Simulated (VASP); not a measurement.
BAs, a slab with vacuum:

```
B As
1.0
     3.36571    0.00000    0.00000
    -1.68285    2.91479    0.00000
     0.00000    0.00000   24.60000
B As
1 1
Cartesian
  0.0000 1.9432 8.1999
  1.6829 0.9716 8.2001
```

Base run:

* Program: VASP 6.6.1
* Functional: HSE06
* Potentials or basis: VASP PAW PBE potentials, release 64 (B, As)
* Cutoff: 420 eV
* k mesh: 6 × 6 × 1
* Occupations: gaussian, width 0.01 eV
* Spin: no spin polarisation

Its results: band gap on the k mesh 1.16 eV.

**Question.** The run is repeated on the same cell with these changes: functional from HSE06 to r2SCAN; cutoff from 420 eV to 460 eV. What comes out?

**Answer.** Band gap on the k mesh 0.97 eV.

A k mesh can miss the band edges.

Time and hardware: of two timed runs behind this (inputs of 2 atoms), the shorter took 2.6 min of wall time and the longer 6 min, on one MPI rank of Intel Xeon 8481C. The hosts were shared, so the times are rough.
